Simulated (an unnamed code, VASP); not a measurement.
MgSe: VASP beside the unnamed code

File INCAR:

```
SYSTEM = MgSe
PREC     = Accurate       ! precision mode
ENCUT    = 600            ! plane-wave cutoff, eV
EDIFF    = 1E-6           ! SCF threshold, eV
ISMEAR   = 0              ! smearing method
SIGMA    = 0.1            ! smearing width, eV
LREAL    = .FALSE.        ! projectors in reciprocal space
LASPH    = .TRUE.         ! aspherical terms in the spheres
NELM     = 120            ! most SCF steps
ALGO     = Normal         ! electronic algorithm
ISIF     = 2              ! what is computed and relaxed
LWAVE    = .FALSE.        ! write WAVECAR
LCHARG   = .FALSE.        ! write CHGCAR
GGA      = PS             ! functional
NBANDS   = 16             ! bands
GGA_COMPAT= .FALSE.
```

The input KPOINTS:

```
Automatic mesh
0
G
  4 4 4
  0 0 0
```

Contents of POSCAR:

```
MgSe
1.0
    4.1052222483      0.0000000000      0.0000000000
    0.0000000000      5.8056610049      0.0000000000
    0.0000000000      0.0000000000      4.2737238219
Mg Se
2 2
Direct
    0.0000000000      0.0000000000      0.0000000000
    0.5000000000      0.5000000000      0.4999899000
    0.5000000000      0.2500000000      0.0000000000
    0.0000000000      0.7500000000      0.4999899000
```

Input for the unnamed code:

```yaml
crystal:
  lattice:
    - [4.1052222483, 0.0, 0.0]
    - [0.0, 5.8056610049, 0.0]
    - [0.0, 0.0, 4.2737238219]
  atoms:
    - { symbol: Mg, position: [0.0, 0.0, 0.0] }
    - { symbol: Se, position: [0.5, 0.25, 0.0] }
    - { symbol: Mg, position: [0.5, 0.5, 0.4999899] }
    - { symbol: Se, position: [0.0, 0.75, 0.4999899] }
basis:
  ecutwfc: 420
kpoints:
  mp_grid: { grid: [4, 4, 4] }
hamiltonian:
  xc: pbesol
  pseudopotentials: { kind: paw, paw: { folder: soft_1 } }
scf:
  occupations: { method: gaussian, width: 0.1 }
output:
  forces: true
  stress: true
  eigenvalues: true
```

Alike in both runs: task single point; functional PBEsol; k mesh 4 × 4 × 4; occupations gaussian, width 0.1 eV; no spin polarisation.

```csv
,VASP,unnamed code
version,VASP 6.6.1,unnamed code
potentials or method,"VASP PAW PBE potentials, release 64 (Mg, Se), cutoff 600 eV","scalar-relativistic, plane waves, PAW"
valence electrons in the cell,16,52
```

The unnamed code gave:

| Quantity | Value |
| --- | --- |
| gap on the k mesh at the Fermi level (eV) | 2.57 |
| least direct gap on the mesh (eV) | 2.57 |
| pressure (GPa) | 1.5 |
| rms of the force components (eV/Å) | 0.152 |

Task: Estimate VASP's values.

Result: gap on the k mesh at the Fermi level (eV): 2.57; least direct gap on the mesh (eV): 2.57; pressure (GPa): 1.5; rms of the force components (eV/Å): 0.154.

VASP's potentials were made for PBE, not for PBEsol, and the unnamed code warns of the same on its side. VASP's potentials hold 16 valence electrons a cell and the unnamed code's 52, so a difference there can come from the potentials and not from the codes. The unnamed code's warnings: structure snapped to symmetry.

How long it took:

|  | VASP | unnamed code |
| --- | --- | --- |
| wall time | not given | 0.66 s |
| run on | 1 core | 4 threads |
| processor | AMD EPYC 9R45 (Zen 5) | AMD EPYC 9R45 (Zen 5) |
| launch command | `mpirun -np 1 vasp_std > vasp.out` | `dft run input.yaml --threads 4 --pin off --max-ram 10240MiB --backend cpu --events-out ev --progress --plain --runs-dir out` |

Each time is that of a single run on a shared host, so it is rough. A time includes anything else that the run computed. The unnamed code was a development build.
